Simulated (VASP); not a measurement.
Wanted: the native input for a VASP 6.6.1 run.

| Quantity | Value |
| --- | --- |
| Task | single point |
| Functional | r2SCAN |
| Potentials or basis | VASP PAW PBE potentials, release 64 (Hf_pv, S) |
| Cutoff | 520 eV |
| k mesh | 6 × 8 × 4 |
| Occupations | gaussian, width 0.02 eV |
| Spin | no spin polarisation |
| Dipole correction | no |
| Further INCAR settings | ALGO = Normal; EDIFF = 1e-06; NBANDS = 38 |

The system is HfS3.

```
CELL_PARAMETERS angstrom
5.14254 0.00000 0.00337
0.00000 3.60872 0.00000
-1.20191 0.00000 9.14731
ATOMIC_POSITIONS crystal
Hf 0.28504 0.75000 0.65079
Hf 0.71496 0.25000 0.34921
S 0.87704 0.75000 0.17921
S 0.12296 0.25000 0.82079
S 0.23796 0.25000 0.44836
S 0.76204 0.75000 0.55164
S 0.52686 0.25000 0.82056
S 0.47314 0.75000 0.17944
```

The input as run:

POSCAR

```
HfS3
1.0
    5.1425394580      0.0000000000      0.0033734013
    0.0000000000      3.6087176405      0.0000000000
   -1.2019125956      0.0000000000      9.1473063927
Hf S
2 6
Direct
    0.2850354207      0.7500000000      0.6507887152
    0.7149645793      0.2500000000      0.3492112848
    0.8770427217      0.7500000000      0.1792136514
    0.1229572783      0.2500000000      0.8207863486
    0.2379595449      0.2500000000      0.4483635648
    0.7620404551      0.7500000000      0.5516364352
    0.5268637372      0.2500000000      0.8205554713
    0.4731362628      0.7500000000      0.1794445287
```

INCAR.step1

```
  PREC = Accurate
  ENCUT = 520
  ISMEAR = 0
  SIGMA = 0.02
  LREAL = False
  LASPH = True
  NELM = 80
  NBANDS = 38
  GGA = PE
  ALGO = Normal
  EDIFF = 1E-4
  LWAVE = True
  LCHARG = False
```

INCAR.step2

```
  PREC = Accurate
  ENCUT = 520
  EDIFF = 1E-6
  ISMEAR = 0
  SIGMA = 0.02
  LREAL = False
  LASPH = True
  NELM = 80
  ALGO = Normal
  ISIF = 2
  LWAVE = False
  LCHARG = False
  METAGGA = R2SCAN
  LMIXTAU = True
  NBANDS = 38
  ISTART = 1
```

KPOINTS

```
regular mesh
0
Gamma
  6 8 4
```

Potentials or basis: VASP PAW PBE potentials, release 64 (Hf_pv, S).

Command:

```sh
$ cat potpaw_PBE.64/Hf_pv/POTCAR potpaw_PBE.64/S/POTCAR > POTCAR
$ cp INCAR.step1 INCAR
$ mpirun -np 1 vasp_std > vasp.out
$ cp INCAR.step2 INCAR
$ mpirun -np 1 vasp_std > vasp.out
```

It gave:

```json
{
 "Pressure": "-0.8 GPa",
 "Largest force": "0.166 eV/Å",
 "Band gap on the k mesh": "1.49 eV (least direct gap 1.52 eV)"
}
```

Caveat: the PAW data sets were made with another functional, which shifts forces and pressure a little; spin-orbit coupling is left out, which moves the levels of the heavy elements.

Run time: 13 min on 1 thread of AMD EPYC 9R45 96-Core Processor (Zen 5), on a shared host, peak memory 0.49 GiB.
